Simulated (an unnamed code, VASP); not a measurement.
# One calculation of GaP, two programs

The input INCAR:

```
PREC = Accurate
ENCUT = 520
EDIFF = 1E-6
ISMEAR = 0
SIGMA = 0.05
LREAL = False
LASPH = True
NELM = 80
ALGO = Normal
ISIF = 2
LWAVE = False
LCHARG = True
GGA = CA
LELF = True
LVHAR = True
NBANDS = 26
```

KPOINTS

```
regular mesh
0
Gamma
  9 9 9
```

File POSCAR:

```
GaP
1.0
    1.8013365770      1.0400021576      7.1759244771
   -1.8013365770      1.0400021576      7.1759244771
    0.0000000000     -2.0800043152      7.1759244771
Ga P
2 2
Direct
    0.4359784395      0.4359784395      0.4359784395
    0.5640215605      0.5640215605      0.5640215605
    0.0580350955      0.0580350955      0.0580350955
    0.9419649045      0.9419649045      0.9419649045
```

Input for the unnamed code:

```yaml
crystal:
  lattice:
    - [1.801336577, 1.0400021576, 7.1759244771]
    - [-1.801336577, 1.0400021576, 7.1759244771]
    - [0.0, -2.0800043152, 7.1759244771]
  atoms:
    - { symbol: Ga, position: [0.4359784395, 0.4359784395, 0.4359784395] }
    - { symbol: Ga, position: [0.5640215605, 0.5640215605, 0.5640215605] }
    - { symbol: P, position: [0.0580350955, 0.0580350955, 0.0580350955] }
    - { symbol: P, position: [0.9419649045, 0.9419649045, 0.9419649045] }
basis:
  ecutwfc: 420
kpoints:
  mp_grid: { grid: [9, 9, 9] }
hamiltonian:
  xc: lda
  pseudopotentials: { kind: paw, paw: { folder: soft_1 } }
scf:
  occupations: { method: gaussian, width: 0.05 }
output:
  forces: true
  stress: true
  eigenvalues: true
```

Alike in both runs: task single point; functional LDA; k mesh 9 × 9 × 9; occupations gaussian, width 0.05 eV; no spin polarisation.

```csv
,VASP,unnamed code
version,VASP 6.6.1,unnamed code
potentials or method,"VASP PAW LDA potentials, release 64 (Ga_d, P)","scalar-relativistic, plane waves, PAW"
plane-wave cutoff (eV),520,420
valence electrons in the cell,36,36
```

VASP gave:

| Property | Result |
| --- | --- |
| gap on the k mesh at the Fermi level (eV) | none |
| pressure (GPa) | 0.8 |
| traceless stress, the component that is largest in VASP (GPa) | -17.31 |
| rms of the force components (eV/Å) | 0.434 |

Task: What did the unnamed code give for the same quantities?

Result: gap on the k mesh at the Fermi level (eV): none; pressure (GPa): 0.6; traceless stress, the component that is largest in VASP (GPa): -17.24; rms of the force components (eV/Å): 0.427.

The unnamed code warns that its potentials were made for another functional, while VASP's fit it. LDA's correlation is that of Perdew and Zunger in VASP and of Perdew and Wang (1992) in the unnamed code. Atom by atom the forces differ by 0.008 eV/Å (rms over components). A gap of «none» marks a metal or a gap that the smearing closes.

Time and hardware:

|  | unnamed code | VASP |
| --- | --- | --- |
| wall time | 8.1 s | not given |
| run on | 1 thread | 1 core |
| processor | Intel Xeon Platinum 8259CL (Skylake/Cascade Lake) | Intel Xeon 6975P-C (Granite Rapids) |
| launch command | `dft run input.yaml --threads 1 --pin off --max-ram 2048MiB --backend cpu --events-out ev --progress --plain --runs-dir out` | `mpirun -np 1 vasp_std > vasp.out` |

Each run was timed once on a host shared with other jobs, which can slow it. A run may also have computed things that aren't shown. The unnamed code was a development build. These times show the scale of the cost.
